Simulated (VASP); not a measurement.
# As in VASP: single point with PBEsol+D3(BJ)

Aim: the single point of As with PBEsol+D3(BJ).

All numbers are computed with VASP 6.6.1; they aren't measurements. Logs are shortened: lines on timing, memory, paths and dates and some standing lists are left out, and cuts for length are marked.

**1. The cell of the first run**

The cell holds a sheet with vacuum, 2 atoms: a = 3.519 Å, b = 3.519 Å, c = 26.600 Å, α = 90.00°, β = 90.00°, γ = 120.00°.

**2. Single point, PBEsol+D3(BJ)**

Input file INCAR:

```
ALGO     = Normal         # electronic algorithm
DIPOL    = 0.5 0.5 0.289
EDIFF    = 1E-6           # SCF threshold, eV
ENCUT    = 400            # plane-wave cutoff, eV
GGA      = PS             # functional
GGA_COMPAT= F            
IDIPOL   = 3            
ISIF     = 2              # what is computed and relaxed
ISMEAR   = 0              # smearing method
IVDW     = 12             # dispersion correction
LASPH    = T              # aspherical terms in the spheres
LCHARG   = F              # write CHGCAR
LDIPOL   = T            
LREAL    = F              # projectors in reciprocal space
LWAVE    = F              # write WAVECAR
NBANDS   = 22             # bands
NELM     = 120            # most SCF steps
NELMDL   = -8           
PREC     = Accurate       # precision mode
SIGMA    = 0.03           # smearing width, eV
```

Input file KPOINTS:

```
k-points
0
Gamma
  12 12 1
```

Input file POSCAR:

```
As
1.0
    3.5185785289      0.0000000000      0.0000000000
   -1.7592892644      3.0471783912      0.0000000000
    0.0000000000      0.0000000000     26.6000000028
As
2
Direct
    0.3333333333      0.6666666667      0.2632404942
    0.6666666667      0.3333333333      0.3157068741
```

Potentials or basis: VASP PAW PBE potentials, release 64 (As_d).

Launch:

```bash
> cat potpaw_PBE.64/As_d/POTCAR > POTCAR
> mpirun -np 1 vasp_std > vasp.out
```

OUTCAR:

```text
EDIFF = 1E-6
   ENCUT = 400
   GGA = PS
   ISIF = 2
   ISMEAR = 0
   IVDW = 12
   LASPH = T
   LREAL = F
   NELM = 120
   NELMDL = -8
   PREC = Accurate
 IVDW          = 12

 ion  position               nearest neighbor table
   1  0.333  0.667  0.263-   2 2.46   2 2.46   2 2.46
   2  0.667  0.333  0.316-   1 2.46   1 2.46   1 2.46

  LATTYP: Found a hexagonal cell.
 ALAT       =     3.5185785289
 C/A-ratio  =     7.5598710628

  Lattice vectors:

 A1 = (   3.5185785289,   0.0000000000,   0.0000000000)
 A2 = (  -1.7592892644,   3.0471783912,   0.0000000000)
 A3 = (   0.0000000000,   0.0000000000,  26.6000000028)

Analysis of symmetry for initial positions (statically):
=====================================================================
 Subroutine PRICEL returns:
 Original cell was already a primitive cell.

 Routine SETGRP: Setting up the symmetry group for a
 hexagonal supercell.

 Subroutine GETGRP returns: Found 12 space group operations
 (whereof  6 operations were pure point group operations)
 out of a pool of 24 trial point group operations.

The static configuration has the point symmetry C_3v.
 The point group associated with its full space group is D_3d.

Analysis of symmetry for dynamics (positions and initial velocities):
=====================================================================
 Subroutine PRICEL returns:
 Original cell was already a primitive cell.

 Routine SETGRP: Setting up the symmetry group for a
 hexagonal supercell.

 Subroutine GETGRP returns: Found 12 space group operations
 (whereof  6 operations were pure point group operations)
 out of a pool of 24 trial point group operations.

The dynamic configuration has the point symmetry C_3v.
 The point group associated with its full space group is D_3d.

 Subroutine INISYM returns: Found 12 space group operations
 (whereof  6 operations are pure point group operations),
 and found     1 'primitive' translations

----------------------------------------------------------------------------------------

                                     Primitive cell

  volume of cell :     285.1982

  direct lattice vectors                    reciprocal lattice vectors
     3.518578529  0.000000000  0.000000000     0.284205679  0.164086225  0.000000000
    -1.759289264  3.047178391  0.000000000     0.000000000  0.328172451  0.000000000
     0.000000000  0.000000000 26.600000003     0.000000000  0.000000000  0.037593985

  length of vectors
     3.518578529  3.518578529 26.600000003     0.328172451  0.328172451  0.037593985

  position of ions in fractional coordinates (direct lattice)
     0.333333333  0.666666667  0.263240494
     0.666666667  0.333333333  0.315706874

  ion indices of the primitive-cell ions
   primitive index   ion index
                 1           1
                 2           2

----------------------------------------------------------------------------------------

 KPOINTS: k-points

Automatic generation of k-mesh.
 Grid dimensions read from file:
 generate k-points for:   12   12    1

 Generating k-lattice:

  Cartesian coordinates                     Fractional coordinates (reciprocal lattice)
     0.023683807  0.013673852  0.000000000     0.083333333  0.000000000  0.000000000
     0.000000000  0.027347704  0.000000000     0.000000000  0.083333333  0.000000000
     0.000000000  0.000000000  0.037593985     0.000000000  0.000000000  1.000000000

  Length of vectors
     0.027347704  0.027347704  0.037593985

  Shift w.r.t. Gamma in fractional coordinates (k-lattice)
     0.000000000  0.000000000  0.000000000

 Subroutine IBZKPT returns following result:
 ===========================================

 Found     19 irreducible k-points:

 Following reciprocal coordinates:
            Coordinates               Weight
  0.000000  0.000000  0.000000      1.000000
  0.083333  0.000000  0.000000      6.000000
  0.166667  0.000000  0.000000      6.000000
  0.250000  0.000000  0.000000      6.000000
  0.333333  0.000000  0.000000      6.000000
  0.416667  0.000000  0.000000      6.000000
[... 11 lines left out ...]
  0.333333  0.250000  0.000000     12.000000
  0.333333  0.333333  0.000000      2.000000
   k-points           NKPTS =     19   k-points in BZ     NKDIM =     19   number of bands    NBANDS=     22
   number of dos      NEDOS =    301   number of ions     NIONS =      2
   total plane-waves  NPLWV = 103680
   dimension x,y,z NGX =    24 NGY =   24 NGZ =  180
   dimension x,y,z NGXF=    48 NGYF=   48 NGZF=  360
   ions per type =               2
   NGX,Y,Z   is equivalent  to a cutoff of  11.34, 11.34, 11.25 a.u.
   NGXF,Y,Z  is equivalent  to a cutoff of  22.68, 22.68, 22.50 a.u.
 SYSTEM =  unknown system
   PREC   = accura    normal or accurate (medium, high low for compatibility)
   ISTART =      0    job   : 0-new  1-cont  2-samecut
   ICHARG =      2    charge: 1-file 2-atom 10-const
   ISPIN  =      1    spin polarized calculation?
   LNONCOLLINEAR =      F non collinear calculations
   LSORBIT =      F    spin-orbit coupling
   LASPH  =      T    aspherical Exc in radial PAW
   ENCUT  =  400.0 eV  29.40 Ry    5.42 a.u.   5.74  5.74 43.38*2*pi/ulx,y,z
   NELM   =    120;   NELMIN=  2; NELMDL= -8     # of ELM steps
   EDIFF  = 0.1E-05   stopping-criterion for ELM
   LREAL  =      F    real-space projection
   EDIFFG = 0.1E-04   stopping-criterion for IOM
   NSW    =      0    number of steps for IOM
   IBRION =     -1    ionic relax: 0-MD 1-quasi-New 2-CG
   NFREE  =      0    steps in history (QN), initial steepest desc. (CG)
   ISIF   =      2    stress and relaxation
   ISYM   =      2    0-nonsym 1-usesym 2-fastsym
   POTIM  = 0.5000    time-step for ionic-motion
   TEBEG  =    0.0;   TEEND  =   0.0 temperature during run
   PSTRESS=    0.0 pullay stress
   NELECT =      30.0000    total number of electrons
   NUPDOWN=      -1.0000    fix difference up-down
   EMIN   =  10.00;   EMAX   =-10.00  energy-range for DOS
   EFERMI =   0.00;   METHOD = LEGACY
   ISMEAR =     0;   SIGMA  =   0.03  broadening in eV -4-tet -1-fermi 0-gaus
   EFERMI_NEDOS =   21; number of points for ismear=-14 and -15
   IALGO  =     38    algorithm
   IMIX   =      4    mixing-type and parameters
     AMIX     =   0.40;   BMIX     =  1.00
     AMIX_MAG =   1.60;   BMIX_MAG =  1.00
  volume/ion in A,a.u.               =     142.60       962.31
  Fermi-wavevector in a.u.,A,eV,Ry     =   0.772799  1.460378  8.125640  0.597218
  Thomas-Fermi vector in A             =   1.874507
   LORBIT       =      0    0 simple, 1 ext, 2 COOP (PROOUT), +10 PAW based schemes
   GGA     = PS    functional components
   LHFCALC =     F    Hartree Fock is set to
   AEXX    =    0.0000 exact exchange contribution
   IVDW    =    12    specifies the selected vdW correction
   LEPSILON=     F    determine dielectric tensor
   LRPA    =     F    only Hartree local field effects (RPA)
 non-spin polarized calculation
 Gauss-broadening in eV      SIGMA  =   0.03
  energy-cutoff  :      400.00
  volume of cell :      285.20
 maximum number of plane-waves:      5204
 NGX is ok and might be reduce to    24

 dipolmoment           0.000000      0.000000     -0.000005 electrons x Angstroem

 number of electron      29.9999965 magnetization

 dipolmoment           0.000000      0.000000      0.000004 electrons x Angstroem

 Free energy of the ion-electron system (eV)
  ---------------------------------------------------
  ext. energy  EPLUGINS =         0.00000000
  ---------------------------------------------------
  free energy    TOTEN  =       -10.05479556 eV

  energy without entropy =      -10.05479556  energy(sigma->0) =      -10.05479556

 E-fermi :  -3.7871     XC(G=0):  -2.1230

 val. band max:       -4.0068179471   @ k =   0.0000   0.0000   0.0000
 cond. band min:      -2.5952976849   @ k =   0.3333   0.0000   0.0000
 fundamental gap:      1.4115202622
 Fermi energy:        -3.7871467798

 k-point     1 :       0.0000    0.0000    0.0000
  band No.  band energies     occupation
      1     -39.2471      2.00000
      2     -39.2471      2.00000
      3     -39.2009      2.00000
      4     -39.2009      2.00000
      5     -39.1532      2.00000
      6     -39.1189      2.00000
[... 14 lines left out ...]
     21       1.3963      0.00000
     22       1.6847      0.00000

 k-point     2 :       0.0833    0.0000    0.0000
  band No.  band energies     occupation
      1     -39.2468      2.00000
      2     -39.2448      2.00000
      3     -39.2005      2.00000
      4     -39.1992      2.00000
      5     -39.1527      2.00000
      6     -39.1201      2.00000
[... 14 lines left out ...]
     21       1.5083      0.00000
     22       1.8022      0.00000

 k-point     3 :       0.1667    0.0000    0.0000
  band No.  band energies     occupation
      1     -39.2459      2.00000
      2     -39.2381      2.00000
      3     -39.1991      2.00000
      4     -39.1941      2.00000
      5     -39.1512      2.00000
      6     -39.1236      2.00000
[... 14 lines left out ...]
     21       1.8432      0.00000
     22       2.1397      0.00000
[... 351 lines left out ...]
 k-point    18 :       0.3333    0.2500    0.0000
  band No.  band energies     occupation
      1     -39.2430      2.00000
      2     -39.1920      2.00000
      3     -39.1786      2.00000
      4     -39.1652      2.00000
      5     -39.1547      2.00000
      6     -39.1430      2.00000
[... 14 lines left out ...]
     21       4.6352      0.00000
     22       5.1915      0.00000

 k-point    19 :       0.3333    0.3333    0.0000
  band No.  band energies     occupation
      1     -39.2431      2.00000
      2     -39.1811      2.00000
      3     -39.1811      2.00000
      4     -39.1729      2.00000
      5     -39.1442      2.00000
      6     -39.1442      2.00000
[... 14 lines left out ...]
     21       5.1105      0.00000
     22       5.8411      0.00000

------------------------ aborting loop because EDIFF is reached ----------------------------------------

 vacuum level on the upper side and lower side of the slab       (xc-potential included)        -0.007        -0.008

 Edisp (eV)   -0.32461

 E8    (eV) :    -0.2170

  FORCE on cell =-STRESS in cart. coord.  units (eV):
  Direction    XX          YY          ZZ          XY          YZ          ZX
  --------------------------------------------------------------------------------------
  -------------------------------------------------------------------------------------
  Total      -0.06125    -0.06125    -0.04733    -0.00000     0.00000    -0.00000
  in kB      -0.34408    -0.34408    -0.26591    -0.00000     0.00000    -0.00000
  external pressure =       -0.32 kB  Pullay stress =        0.00 kB

 VOLUME and BASIS-vectors are now :
 -----------------------------------------------------------------------------
  energy-cutoff  :      400.00
  volume of cell :      285.20
      direct lattice vectors                 reciprocal lattice vectors
     3.518578529  0.000000000  0.000000000     0.284205679  0.164086225  0.000000000
    -1.759289264  3.047178391  0.000000000     0.000000000  0.328172451  0.000000000
     0.000000000  0.000000000 26.600000003     0.000000000  0.000000000  0.037593985

 POSITION                                       TOTAL-FORCE (eV/Angst)
 -----------------------------------------------------------------------------------
     -0.00000      2.03145      7.00220         0.000000     -0.000000     -0.018669
      1.75929      1.01573      8.39780        -0.000000      0.000000      0.018669
 -----------------------------------------------------------------------------------
    total drift:                               -0.000000      0.000001      0.001383

  FREE ENERGIE OF THE ION-ELECTRON SYSTEM (eV)
  ---------------------------------------------------
  free  energy   TOTEN  =       -10.3794054979 eV

  energy  without entropy=      -10.3794054979  energy(sigma->0) =      -10.37940550

 vacuum level on the upper side and lower side of the slab         1.211         1.211
```

Wall time 1.7 min (1 thread of Intel Xeon Platinum 8259CL at 2.50GHz (Skylake/Cascade Lake), shared host); peak memory 0.33 GiB.

What came out:

```yaml
Free_energy: -10.3794 eV
Largest_force: 0.019 eV/Å
Band_gap_on_the_k_mesh: 1.41 eV (least direct gap 2.16 eV)
Dispersion_energy_per_atom: -0.162 eV
```

Forces on the atoms (eV/Å):
```
As   0.000  0.000 -0.019
As   0.000  0.000  0.019
```

Levels at points of the mesh, in eV from the valence-band top:
| k point | band 11 | band 12 | band 13 | band 14 | band 15 | band 16 | band 17 | band 18 | band 19 | band 20 |
| --- | --- | --- | --- | --- | --- | --- | --- | --- | --- | --- |
| (0.00, 0.00, 0.00) | -14.05 | -7.48 | -0.90 | 0.00 | 0.00 | 2.16 | 3.55 | 3.55 | 4.75 | 5.00 |
| (0.50, 0.00, 0.00) | -11.40 | -9.39 | -3.75 | -2.05 | -1.88 | 1.83 | 2.89 | 4.53 | 6.05 | 8.36 |

Caveat: the PAW data sets were made with another functional, which shifts forces and pressure a little.
